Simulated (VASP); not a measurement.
# SiSe4 (Cmmm) in VASP: further runs

SiSe4 is run at these levels: PBE; tasks: relaxation of cell and atoms, single point.

All numbers are computed with VASP 6.6.1; they aren't measurements. Logs are shortened: lines on timing, memory, paths and dates and some standing lists are left out, and cuts for length are marked.

## (1) The cell of the first run

It takes space group Cmmm (No. 65, orthorhombic). The conventional cell has a = 7.897 Å, b = 8.292 Å, c = 3.545 Å, α = 90.00°, β = 90.00°, γ = 90.00°. Si (site symmetry mmm) has 6 Se at 2.25 to 2.37 Å within 3.0 Å. Se (site symmetry m2m) has 2 Si at 2.37 Å and 5 Se at 3.14 to 3.27 Å within 3.3 Å. Within 3.0 Å of Se (site symmetry 2mm) lie 1 Si at 2.25 Å.

The cell was generated, and may not be a known phase.

## (2) Relaxation of cell and atoms, PBE

INCAR reads:

```
SYSTEM = SiSe4
  PREC = Accurate
  ENCUT = 600
  EDIFF = 1E-6
  ISMEAR = 0
  SIGMA = 0.1
  LREAL = .False.
  LASPH = .True.
  NELM = 80
  ALGO = Normal
  ISIF = 3
  LWAVE = .False.
  LCHARG = .False.
  GGA = PE
  IBRION = 2
  NSW = 90
  EDIFFG = -0.04
```

KPOINTS reads:

```
regular mesh
0
Gamma
  4 4 6
  0 0 0
```

POSCAR reads:

```
SiSe4
1.0
    3.9482889200     -4.1459774000      0.0000000000
    3.9482889200      4.1459774000      0.0000000000
    0.0000000000      0.0000000000      3.5454429300
Si Se
1 4
Direct
    0.0000000000      0.0000000000      0.0000000000
    0.8105999900      0.1894000100      0.5000000000
    0.1894000100      0.8105999900      0.5000000000
    0.2852000000      0.2852000000      0.0000000000
    0.7148000000      0.7148000000      0.0000000000
```

Potentials or basis: VASP PAW PBE potentials, release 64 (Si, Se).

Command:

```sh
$ cat potpaw_PBE.64/Si/POTCAR potpaw_PBE.64/Se/POTCAR > POTCAR
$ mpirun -np 1 vasp_std > vasp.out
```

OUTCAR:

```text
SYSTEM = SiSe4
   PREC = Accurate
   ENCUT = 600
   EDIFF = 1E-6
   ISMEAR = 0
   LREAL = .False.
   LASPH = .True.
   NELM = 80
   ISIF = 3
   GGA = PE
   IBRION = 2
   NSW = 90
   EDIFFG = -0.04

 ion  position               nearest neighbor table
   1  0.000  0.000  0.000-   4 2.25   5 2.25   2 2.37   3 2.37   2 2.37   3 2.37
   2  0.811  0.189  0.500-   1 2.37   1 2.37
   3  0.189  0.811  0.500-   1 2.37   1 2.37
   4  0.285  0.285  0.000-   1 2.25
   5  0.715  0.715  0.000-   1 2.25

  LATTYP: Found a base centered orthorhombic cell.
 ALAT       =     7.8965778400
 B/A-ratio  =     1.0500694058
 C/A-ratio  =     0.4489847377

  Lattice vectors:

 A1 = (   3.9482889200,  -4.1459774000,   0.0000000000)
 A2 = (   3.9482889200,   4.1459774000,   0.0000000000)
 A3 = (   0.0000000000,   0.0000000000,   3.5454429300)

Analysis of symmetry for initial positions (statically):
=====================================================================
 Subroutine PRICEL returns:
 Original cell was already a primitive cell.

 Routine SETGRP: Setting up the symmetry group for a
 base centered orthorhombic supercell.

 Subroutine GETGRP returns: Found  8 space group operations
 (whereof  8 operations were pure point group operations)
 out of a pool of  8 trial point group operations.

The static configuration has the point symmetry D_2h.

Analysis of symmetry for dynamics (positions and initial velocities):
=====================================================================
 Subroutine PRICEL returns:
 Original cell was already a primitive cell.

 Routine SETGRP: Setting up the symmetry group for a
 base centered orthorhombic supercell.

 Subroutine GETGRP returns: Found  8 space group operations
 (whereof  8 operations were pure point group operations)
 out of a pool of  8 trial point group operations.

The dynamic configuration has the point symmetry D_2h.

 Subroutine INISYM returns: Found  8 space group operations
 (whereof  8 operations are pure point group operations),
 and found     1 'primitive' translations

----------------------------------------------------------------------------------------

                                     Primitive cell

  volume of cell :     116.0744

[... 108 lines left out ...]
   EFERMI =   0.00;   METHOD = LEGACY
   ISMEAR =     0;   SIGMA  =   0.10  broadening in eV -4-tet -1-fermi 0-gaus
   EFERMI_NEDOS =   21; number of points for ismear=-14 and -15
   IALGO  =     38    algorithm
   IMIX   =      4    mixing-type and parameters
     AMIX     =   0.40;   BMIX     =  1.00
     AMIX_MAG =   1.60;   BMIX_MAG =  1.00
  volume/ion in A,a.u.               =      23.21       156.66
  Fermi-wavevector in a.u.,A,eV,Ry     =   1.019097  1.925814 14.130440  1.038558
  Thomas-Fermi vector in A             =   2.152591
   LORBIT       =      0    0 simple, 1 ext, 2 COOP (PROOUT), +10 PAW based schemes
   GGA     = PE    functional components
   LHFCALC =     F    Hartree Fock is set to
   AEXX    =    0.0000 exact exchange contribution
   IVDW    =     0    specifies the selected vdW correction
   LEPSILON=     F    determine dielectric tensor
   LRPA    =     F    only Hartree local field effects (RPA)
 conjugate gradient relaxation of ions
 non-spin polarized calculation
 Gauss-broadening in eV      SIGMA  =   0.10
  energy-cutoff  :      600.00
  volume of cell :      116.07
 maximum number of plane-waves:      3894
 NGX is ok and might be reduce to    48

--------------------------------------- Ionic step        1  -------------------------------------------

 number of electron      27.9999999 magnetization

 Free energy of the ion-electron system (eV)
  ---------------------------------------------------
  ext. energy  EPLUGINS =         0.00000000
  ---------------------------------------------------
  free energy    TOTEN  =       -17.69759704 eV

  energy without entropy =      -17.67058637  energy(sigma->0) =      -17.68409171

------------------------ aborting loop because EDIFF is reached ----------------------------------------

  FORCE on cell =-STRESS in cart. coord.  units (eV):
  Direction    XX          YY          ZZ          XY          YZ          ZX
  --------------------------------------------------------------------------------------
  -------------------------------------------------------------------------------------
  Total        5.3597336      3.4500579      1.5072288      0.0000000      0.0000000      0.0000000
  in kB       73.9805298     47.6212304     20.8043153      0.0000000      0.0000000      0.0000000
  external PRESSURE =      47.4686918 kB  Pullay stress =       0.0000000 kB
[... 98 lines left out ...]
  FREE ENERGIE OF THE ION-ELECTRON SYSTEM (eV)
  ---------------------------------------------------
  free  energy   TOTEN  =       -17.9698440909 eV

  energy  without entropy=      -17.9457309712  energy(sigma->0) =      -17.95778753

[... ionic steps 4 to 27 ...]

--------------------------------------- Ionic step       28  -------------------------------------------

 number of electron      28.0000002 magnetization

------------------------ aborting loop because EDIFF is reached ----------------------------------------
[... 73 lines left out ...]
--------------------------------------- Ionic step       30  -------------------------------------------

 number of electron      28.0000001 magnetization

 Free energy of the ion-electron system (eV)
  ---------------------------------------------------
  ext. energy  EPLUGINS =         0.00000000
  ---------------------------------------------------
  free energy    TOTEN  =       -18.24868191 eV

  energy without entropy =      -18.23314415  energy(sigma->0) =      -18.24091303

 E-fermi :   3.6770     XC(G=0):  -9.5719

 val. band max:        3.6477973016   @ k =   0.2500  -0.0000   0.3333
 cond. band min:       3.6841836206   @ k =   0.5000   0.2500   0.5000
 fundamental gap:      0.0363863191
 Fermi energy:         3.6769807298

 k-point     1 :       0.0000    0.0000    0.0000
  band No.  band energies     occupation
      1     -11.3658      2.00000
      2      -9.5714      2.00000
      3      -9.1422      2.00000
      4      -8.1750      2.00000
      5      -4.2040      2.00000
      6      -1.2756      2.00000
[... 481 lines left out ...]
      5      -3.9888      2.00000
      6      -2.0890      2.00000
[... 10 lines left out ...]
     17       5.7281      0.00000
     18       7.6574      0.00000

 [... further k-points ...]
[... 5 lines left out ...]
  --------------------------------------------------------------------------------------
  -------------------------------------------------------------------------------------
  Total       -0.0144484      0.0488852      0.0750921      0.0000000      0.0000000      0.0000000
  in kB       -0.2008532      0.6795731      1.0438875      0.0000000      0.0000000      0.0000000
  external PRESSURE =       0.5075358 kB  Pullay stress =       0.0000000 kB
[... 20 lines left out ...]
  FREE ENERGIE OF THE ION-ELECTRON SYSTEM (eV)
  ---------------------------------------------------
  free  energy   TOTEN  =       -18.2486819142 eV

  energy  without entropy=      -18.2331441460  energy(sigma->0) =      -18.24091303

 reached required accuracy - stopping structural energy minimisation
```

OSZICAR:

```text
N       E                     dE             d eps       ncg     rms          rms(c)
DAV:   1     0.154972242638E+03    0.15497E+03   -0.12703E+04  1008   0.146E+03
DAV:   2    -0.733751907902E+01   -0.16231E+03   -0.16026E+03  1440   0.214E+02
[... 250 lines left out ...]
  29 F= -.18248361E+02 E0= -.18240660E+02  d E =-.489901E-03
       N       E                     dE             d eps       ncg     rms          rms(c)
DAV:   1    -0.182489186450E+02   -0.55657E-03   -0.10120E-01  1008   0.172E+00    0.143E-01
DAV:   2    -0.182488234630E+02    0.95182E-04   -0.48407E-03  1098   0.387E-01    0.671E-02
DAV:   3    -0.182487028023E+02    0.12066E-03   -0.29013E-04  1080   0.967E-02    0.322E-02
DAV:   4    -0.182486818039E+02    0.20998E-04   -0.59684E-05  1072   0.427E-02    0.110E-02
DAV:   5    -0.182486819142E+02   -0.11035E-06   -0.37909E-06  1048   0.117E-02
  30 F= -.18248682E+02 E0= -.18240913E+02  d E =-.320574E-03
```

Run time: 14 min. Hardware: 1 thread of Oxide Virtual Turin-like, shared host; peak memory 0.25 GiB.

Results:

```
Free energy                           : -18.2487 eV
Relaxed volume                        : 23.05 Å³/atom
Relaxed cell                          : a = 6.027 Å, b = 6.027 Å, c = 3.183 Å, α = 90.00°, β = 90.00°, γ = 85.27°
Space group after relaxing (to 0.1 Å) : Cmmm (No. 65)
Energy gained by relaxing             : 110.2 meV/atom
Ionic steps                           : 30
Pressure after relaxing               : 0.1 GPa
Largest force after relaxing          : 0.027 eV/Å
Band gap on the k mesh                : zero (bands 14 and 15 overlap by 2.50 eV)
```

Forces in eV/Å, atoms in the order of the input:
```
Si   0.000  0.000  0.000
Se   0.000  0.027  0.000
Se   0.000 -0.027  0.000
Se  -0.003  0.000  0.000
Se   0.003  0.000  0.000
```

Step by step:
```
step  energy change (eV)  largest force (eV/Å)  pressure (GPa)  volume (Å³)
   1              0.0000                1.7023            4.75       116.07
   2             -0.2273                0.3212           -4.14       127.98
   3             -0.2722                0.5588           -2.06       124.32
   4             -0.3968                0.4167           -1.95       121.29
   5             -0.4577                0.2601           -1.59       118.27
   6             -0.4644                0.2425           -1.40       117.15
   7             -0.4711                0.2951           -1.13       115.71
   8             -0.4830                0.4739           -0.50       112.79
   9             -0.4804                0.3843           -0.86       114.25
  10             -0.4840                0.4334           -0.68       113.47
  11             -0.5115                0.0524            0.80       110.57
  12             -0.5134                0.1397            0.47       111.14
  13             -0.5175                0.1301           -0.17       112.33
  14             -0.5175                0.1292           -0.27       112.51
  15             -0.5212                0.1083           -0.23       112.73
  16             -0.5300                0.0431           -0.11       113.37
  17             -0.5376                0.1216            0.22       114.63
  18             -0.5418                0.1002            0.01       115.21
  19             -0.5438                0.1236           -0.52       116.76
  20             -0.5446                0.0680           -0.34       116.22
  21             -0.5462                0.0650           -0.14       115.97
  22             -0.5469                0.0694            0.06       115.71
  23             -0.5469                0.0701            0.11       115.66
  24             -0.5481                0.0355            0.06       115.74
  25             -0.5485                0.0328            0.00       115.83
  26             -0.5496                0.0197           -0.08       115.91
  27             -0.5503                0.0088           -0.21       116.02
  28             -0.5507                0.0602            0.12       115.33
  29             -0.5508                0.0501            0.06       115.46
  30             -0.5511                0.0269            0.05       115.25
```

Final structure:
```yaml
crystal:
  lattice:
    - [4.43430, -4.08220, 0.00000]
    - [4.43430, 4.08220, 0.00000]
    - [0.00000, 0.00000, 3.18347]
  atoms:
    - { symbol: Si, position: [0.00000, 0.00000, 0.00000] }
    - { symbol: Se, position: [0.77548, 0.22452, 0.50000] }
    - { symbol: Se, position: [0.22452, 0.77548, 0.50000] }
    - { symbol: Se, position: [0.26829, 0.26829, 0.00000] }
    - { symbol: Se, position: [0.73171, 0.73171, 0.00000] }
```

(Part 1 of 2 ends here.)

The gap in the log of VASP goes by the Fermi energy; the results here count the filled bands.